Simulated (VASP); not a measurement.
Write the native input for VASP 6.6.1 that does the following.

* Task: single point
* Functional: PBE
* Potentials or basis: VASP PAW PBE potentials, release 64 (Ba_sv, B)
* Cutoff: 500 eV
* k mesh: 6 × 6 × 6
* Occupations: gaussian, width 0.1 eV
* Spin: no spin polarisation
* Dipole correction: no
* Further INCAR settings: ALGO = Normal; EDIFF = 1e-06; NBANDS = 22

The structure of BaB5 lies in POSCAR:

```
BaB5
1.0
    4.9637215836      0.0000000000      0.0000000000
   -2.4818607918      4.2987089887      0.0000000000
    0.0000000000      0.0000000000      2.9358551923
Ba B
1 5
Direct
    0.0000000000      0.0000000000      0.0000000000
    0.3333333333      0.6666666667      0.0000000000
    0.6666666667      0.3333333333      0.0000000000
    0.5000000000      0.0000000000      0.5000000000
    0.5000000000      0.5000000000      0.5000000000
    0.0000000000      0.5000000000      0.5000000000
```

The cell was generated, and may not be a known phase.

One way to write it, as run:

INCAR

```
  PREC = Accurate
  ENCUT = 500
  EDIFF = 1E-6
  ISMEAR = 0
  SIGMA = 0.1
  LREAL = False
  LASPH = True
  NELM = 120
  ALGO = Normal
  ISIF = 2
  LWAVE = False
  LCHARG = False
  GGA = PE
  NBANDS = 22
  GGA_COMPAT = False
```

KPOINTS

```
Automatic mesh
0
Gamma
  6 6 6
```

Potentials or basis: VASP PAW PBE potentials, release 64 (Ba_sv, B).

Run with:

```console
$ cat potpaw_PBE.64/Ba_sv/POTCAR potpaw_PBE.64/B/POTCAR > POTCAR
$ mpirun -np 1 vasp_std > vasp.out
```

Results of the run:

The pressure is 3.9 GPa and the band gap on the k mesh is zero (an odd number of electrons rules out a gap without spin polarisation).

Caveat: the cell stands under pressure; spin-orbit coupling is left out, which moves the levels of the heavy elements; an odd number of electrons without spin polarisation forces a metal; a magnetic or distorted state may lie lower.

Run time: 35 s on 1 thread of Intel Xeon 8481C, on a shared host, peak memory 0.19 GiB.
